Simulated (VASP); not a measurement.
**ZrO2: single point with r2SCAN**

ZrO2:

```
Zr O
1.0
     3.60103    0.00000    0.00000
     0.00000    3.60103    0.00000
     0.00000    0.00000    5.33170
Zr O
2 4
Direct
  0.00000 0.00000 0.00000
  0.50000 0.50000 0.50000
  0.00000 0.50000 0.30916
  0.00000 0.50000 0.80916
  0.50000 0.00000 0.69084
  0.50000 0.00000 0.19084
```

This cell differs from its parent crystal: uniaxial z strain +2.0%.

| Quantity | Value |
| --- | --- |
| Program | VASP 6.6.1 |
| Task | single point |
| Functional | r2SCAN |
| Potentials or basis | VASP PAW PBE potentials, release 64 (Zr_sv, O) |
| Cutoff | 660 eV |
| k mesh | 8 × 8 × 6 |
| Occupations | gaussian, width 0.01 eV |
| Spin | no spin polarisation |

* Pressure: -2.4 GPa
* Largest force: 0.026 eV/Å
* Band gap on the k mesh: 4.66 eV (least direct gap 4.72 eV)

Forces on the atoms (eV/Å):
```
Zr   0.000  0.000  0.000
Zr   0.000  0.000  0.000
O    0.000  0.000 -0.026
O    0.000  0.000 -0.026
O    0.000  0.000  0.026
O    0.000  0.000  0.026
```

Stress tensor (GPa, compression positive):
```
-0.97  0.00  0.00
 0.00 -0.97  0.00
 0.00  0.00 -5.33
```

Levels at points of the mesh, in eV from the valence-band top:
| k point | band 21 | band 22 | band 23 | band 24 | band 25 | band 26 | band 27 | band 28 |
| --- | --- | --- | --- | --- | --- | --- | --- | --- |
| (0.00, 0.00, 0.00) | -1.00 | -0.27 | -0.07 | -0.07 | 4.66 | 5.12 | 5.72 | 6.05 |
| (0.50, 0.00, 0.00) | -1.41 | -1.41 | -0.19 | -0.19 | 5.00 | 5.00 | 5.91 | 5.91 |
| (0.50, 0.50, 0.00) | -0.85 | -0.85 | -0.57 | -0.57 | 5.61 | 5.61 | 6.12 | 6.12 |
| (0.00, 0.00, 0.50) | -0.63 | -0.63 | 0.00 | 0.00 | 5.15 | 5.15 | 5.79 | 5.79 |
| (0.50, 0.00, 0.50) | -1.33 | -1.33 | -0.79 | -0.79 | 5.06 | 5.06 | 5.43 | 5.43 |
| (0.50, 0.50, 0.50) | -1.52 | -1.52 | -0.10 | -0.10 | 5.67 | 5.67 | 6.28 | 6.28 |

It took 16 min on 1 thread of Oxide Virtual Turin-like Processor, with other jobs on the host, peak memory 0.28 GiB.

Caveat: the cell differs from its parent crystal (uniaxial z strain +2.0%); the PAW data sets were made with another functional, which shifts forces and pressure a little. A k mesh can miss the band edges.
